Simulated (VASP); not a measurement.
TiCO3:

```xyz
10
Lattice="4.4128 0.0000 0.0000 -2.2064 3.8216 0.0000 0.0000 -2.5478 4.2409" Properties=species:S:1:pos:R:3 pbc="T T T"
Ti    0.0000    0.0000    0.0000
Ti    2.2064   -1.2739    2.1204
C     0.0000    0.0000    3.1807
C     2.2064    1.2739    1.0602
O     1.2740    0.0000    3.1807
O    -0.6370    1.1033    3.1807
O     3.7758   -1.1033    3.1807
O     0.9324    1.2739    1.0602
O     2.8434    0.1706    1.0602
O    -1.5694    2.3772    1.0602
```

| Item | Value |
| --- | --- |
| Program | VASP 6.6.1 |
| Task | relaxation of cell and atoms |
| Functional | LDA |
| Potentials or basis | VASP PAW LDA potentials, release 64 (Ti_sv, C, O) |
| Cutoff | 600 eV |
| k mesh | 6 × 6 × 6 |
| Occupations | fermi-dirac, width 0.05 eV |
| Spin | no spin polarisation |

At the start: pressure 68.5 GPa; volume 7.15 Å³/atom.

Task: Where does the relaxation end?

Result: Over 10 steps the energy falls by 280.5 meV/atom and the volume is 8.79 Å³/atom (+22.9 %); space group R-3c (No. 167, to 0.1 Å) before and after.

The path:
```csv
step,energy change (eV),largest force (eV/Å),pressure (GPa),volume (Å³)
1,0.0000,0.5173,68.52,71.52
2,2.4744,3.9134,-42.97,107.97
3,-2.2559,2.4567,-0.76,84.26
4,-2.2681,2.3389,2.08,83.45
5,-2.6775,1.4625,3.30,89.20
6,-2.8034,0.0916,1.35,87.34
7,-2.8033,0.0367,1.31,87.26
8,-2.8036,0.1354,-1.15,88.08
9,-2.8051,0.0538,0.00,87.69
10,-2.8055,0.0255,-0.04,87.89
```

Final structure:
```xyz
10
Lattice="4.7336 0.0000 0.0000 -2.3668 4.0994 0.0000 0.0000 -2.7329 4.5292" Properties=species:S:1:pos:R:3 pbc="T T T"
Ti    0.0000    0.0000    0.0000
Ti    2.3668   -1.3665    2.2646
C     0.0000    0.0000    3.3969
C     2.3668    1.3665    1.1323
O     1.3121    0.0000    3.3969
O    -0.6560    1.1363    3.3969
O     4.0776   -1.1363    3.3969
O     1.0547    1.3665    1.1323
O     3.0228    0.2302    1.1323
O    -1.7108    2.5027    1.1323
```

Caveat: the volume moved by over 15 % at a fixed basis, so the end points are rough.

The LDA cell relaxation behind this (10 atoms in its input) needed 16 min of wall time on one MPI rank of Intel Xeon Platinum 8259CL (Skylake/Cascade Lake). Launch command: `mpirun -np 1 vasp_std > vasp.out`. The host was shared with other jobs, which can slow a run.
